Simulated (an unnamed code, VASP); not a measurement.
**Two plane-wave programs on ScSnSe3**

Contents of INCAR:

```
SYSTEM = ScSnSe3
PREC = Accurate
ENCUT = 600
EDIFF = 1E-6
ISMEAR = 0
SIGMA = 0.1
LREAL = .False.
LASPH = .True.
NELM = 100
ALGO = Normal
ISIF = 3
LWAVE = .False.
LCHARG = .False.
GGA = PE
IBRION = 2
NSW = 100
EDIFFG = -0.01
```

The input KPOINTS:

```
regular mesh
0
Gamma
  8 8 8
  0 0 0
```

Contents of POSCAR:

```
ScSnSe3
1.0
    5.1605242826      0.0000000000      0.0000000000
    0.0000000000      5.1605242826      0.0000000000
    0.0000000000      0.0000000000      5.1605242826
Sc Sn Se
1 1 3
Direct
    0.5000000000      0.5000000000      0.5000000000
    0.0000000000      0.0000000000      0.0000000000
    0.0000000000      0.5000000000      0.5000000000
    0.5000000000      0.0000000000      0.5000000000
    0.5000000000      0.5000000000      0.0000000000
```

Input for the unnamed code:

```yaml
crystal:
  lattice:
    - [5.1605242826, 0.0, 0.0]
    - [0.0, 5.1605242826, 0.0]
    - [0.0, 0.0, 5.1605242826]
  atoms:
    - { symbol: Sc, position: [0.5, 0.5, 0.5] }
    - { symbol: Sn, position: [0.0, 0.0, 0.0] }
    - { symbol: Se, position: [0.0, 0.5, 0.5] }
    - { symbol: Se, position: [0.5, 0.0, 0.5] }
    - { symbol: Se, position: [0.5, 0.5, 0.0] }
basis:
  ecutwfc: 420
kpoints:
  mp_grid: { grid: [8, 8, 8] }
hamiltonian:
  xc: pbe
scf:
  occupations: { method: gaussian, width: 0.1 }
output:
  forces: true
  stress: true
  eigenvalues: true
relax:
  adjacent_minimum: "off"
  f_tol: 0.01
  max_steps: 80
  cell: { stress_tol: 0.05 }
```

Alike in both runs: task relaxation of cell and atoms; functional PBE; k mesh 8 × 8 × 8; occupations gaussian, width 0.1 eV; no spin polarisation.

```csv
,VASP,unnamed code
version,VASP 6.6.1,unnamed code
potentials or method,"VASP PAW PBE potentials, release 64 (Sc_sv, Sn_d, Se)","scalar-relativistic, plane waves, PAW"
plane-wave cutoff (eV),600,420
valence electrons in the cell,43,73
```

```csv
,VASP,unnamed code,unnamed code less VASP
"gap on the k mesh at the Fermi level, each at its own relaxed structure (eV)",none,none,-
relaxed volume (Å³/atom),27.59,27.49,-0.100
relaxed length of the cell vector where the two differ most in proportion (Å),5.167,5.161,-0.0062
```

A gap of «none» marks a metal or a gap that the smearing closes. VASP's potentials hold 43 valence electrons a cell and the unnamed code's 73, so a difference there can come from the potentials and not from the codes.

Run times:

- unnamed code: 28 s of wall time on 1 thread of an Arm Neoverse V1, started by `dft run input.yaml --threads 1 --pin off --max-ram 2560MiB --backend cpu --events-out ev --progress --plain --runs-dir out`.

Each time is that of a single run on a host shared with other jobs, which can slow it. The unnamed code's time covers its whole relaxation, of 2 steps. The unnamed code was a development build.
